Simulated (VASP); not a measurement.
Set up this calculation in VASP 6.6.1, as the native input.

```
Task                   : single point
Functional             : LDA
Potentials or basis    : VASP PAW LDA potentials, release 64 (Y_sv, Al, N)
Cutoff                 : 600 eV
k mesh                 : 6 × 6 × 6
Occupations            : gaussian, width 0.02 eV
Spin                   : no spin polarisation
Dipole correction      : no
Further INCAR settings : ALGO = Normal; EDIFF = 1e-06; NBANDS = 50
```

The structure of YAl7N8 lies in POSCAR:

```
YAl7N8
1.0
    3.1661156608     -0.0223741118      5.0441594346
    3.1661156608      0.0223741118     -5.0441594346
   -3.1661156608      5.5204253957     -0.0243804847
Y Al N
1 7 8
Direct
    0.1708540149      0.1726849084      0.3435389233
    0.1716770866      0.1745993581      0.8359920027
    0.6610613011      0.6661238879      0.3271851890
    0.6613926446      0.6643149161      0.8359920027
    0.0839372585      0.5798305121      0.1592959345
    0.5794654223      0.0753586759      0.1592959345
    0.0785551789      0.5944651261      0.6730203049
    0.5919457882      0.0769404285      0.6688862167
    0.3819514110      0.9536720372      0.3356234482
    0.8597076382      0.4713275417      0.3310351799
    0.3580539931      0.9825623937      0.8306811104
    0.8481187167      0.4726271172      0.8306811104
    0.2810599089      0.4077316592      0.1483878677
    0.2783664616      0.4256000761      0.7039665377
    0.7406562084      0.8673279587      0.1483878677
    0.7811969667      0.8868334027      0.6680303694
```

The input as run:

INCAR

```
SYSTEM = YAl7N8
PREC     = Accurate       ! precision mode
ENCUT    = 600            ! plane-wave cutoff, eV
EDIFF    = 1E-6           ! SCF threshold, eV
ISMEAR   = 0              ! smearing method
SIGMA    = 0.02           ! smearing width, eV
LREAL    = .FALSE.        ! projectors in reciprocal space
LASPH    = .TRUE.         ! aspherical terms in the spheres
NELM     = 120            ! most SCF steps
ALGO     = Normal         ! electronic algorithm
ISIF     = 2              ! what is computed and relaxed
LWAVE    = .FALSE.        ! write WAVECAR
LCHARG   = .FALSE.        ! write CHGCAR
GGA      = CA             ! functional
NBANDS   = 50             ! bands
GGA_COMPAT= .FALSE.
```

KPOINTS

```
regular mesh
0
G
  6 6 6
  0 0 0
```

Potentials or basis: VASP PAW LDA potentials, release 64 (Y_sv, Al, N).

Run with:

```bash
$ cat potpaw_LDA.64/Y_sv/POTCAR potpaw_LDA.64/Al/POTCAR potpaw_LDA.64/N/POTCAR > POTCAR
$ mpirun -np 1 vasp_std > vasp.out
```

It gave:

```json
{
 "Pressure": "0.4 GPa",
 "Largest force": "0.030 eV/Å",
 "Band gap on the k mesh": "3.36 eV (least direct gap 3.54 eV)"
}
```

Wall time 19 min on 1 thread of Oxide Virtual Turin-like Processor, on a shared host, peak memory 0.66 GiB.
